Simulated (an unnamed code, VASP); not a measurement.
Two plane-wave programs on CdF2

The input INCAR:

```
PREC     = Accurate       # precision mode
ENCUT    = 520            # plane-wave cutoff, eV
EDIFF    = 1E-6           # SCF threshold, eV
ISMEAR   = 0              # smearing method
SIGMA    = 0.05           # smearing width, eV
LREAL    = F              # projectors in reciprocal space
LASPH    = T              # aspherical terms in the spheres
NELM     = 60             # most SCF steps
ALGO     = Normal         # electronic algorithm
ISIF     = 2              # what is computed and relaxed
LWAVE    = F              # write WAVECAR
LCHARG   = F              # write CHGCAR
GGA      = PS             # functional
NBANDS   = 20             # bands
```

Contents of KPOINTS:

```
regular mesh
0
Gamma
  8 8 8
```

POSCAR

```
CdF2
1.0
    0.0000000000      2.6496047878      2.4455852191
    2.6496047878      0.0000000000      2.4455852191
    2.6496047878      2.6496047878      0.0000000000
Cd F
1 2
Direct
    0.0000000000      0.0000000000      0.0000000000
    0.2500000000      0.2500000000      0.2500000000
    0.7500000000      0.7500000000      0.7500000000
```

Input for the unnamed code:

```yaml
crystal:
  lattice:
    - [0.0, 2.6496047878, 2.4455852191]
    - [2.6496047878, 0.0, 2.4455852191]
    - [2.6496047878, 2.6496047878, 0.0]
  atoms:
    - { symbol: Cd, position: [0.0, 0.0, 0.0] }
    - { symbol: F, position: [0.25, 0.25, 0.25] }
    - { symbol: F, position: [0.75, 0.75, 0.75] }
basis:
  ecutwfc: 520.0
kpoints:
  mp_grid: { grid: [8, 8, 8] }
hamiltonian:
  xc: pbesol
scf:
  occupations: { method: gaussian, width: 0.05 }
output:
  forces: true
  stress: true
  eigenvalues: true
```

Alike in both runs: task single point; functional PBEsol; k mesh 8 × 8 × 8; occupations gaussian, width 0.05 eV; no spin polarisation.

```csv
,VASP,unnamed code
version,VASP 6.6.1,unnamed code
potentials or method,"VASP PAW PBE potentials, release 64 (Cd, F)","scalar-relativistic, plane waves, PAW"
plane-wave cutoff (eV),520,520
valence electrons in the cell,26,34
```

|  | VASP | unnamed code | unnamed code less VASP |
| --- | --- | --- | --- |
| gap on the k mesh at the Fermi level (eV) | 3.17 | 3.21 | +0.042 |
| least direct gap on the mesh (eV) | 3.50 | 3.54 | +0.041 |
| pressure (GPa) | 20.4 | 18.7 | -1.65 |
| traceless stress, the component that is largest in VASP (GPa) | 6.64 | 6.80 | +0.166 |

VASP's potentials were made for PBE, not for PBEsol. VASP's potentials hold 26 valence electrons a cell and the unnamed code's 34, so a difference there can come from the potentials and not from the codes.

Cost of the runs:

- unnamed code: 2.8 s of wall time on 1 thread of an Arm Neoverse V1, started by `dft run input.yaml --threads 1 --pin off --max-ram 2048MiB --backend cpu --events-out ev --progress --plain --runs-dir out`.

Each run was timed once on a host shared with other jobs, which can slow it. A time includes anything else that the run computed. The unnamed code was a development build.
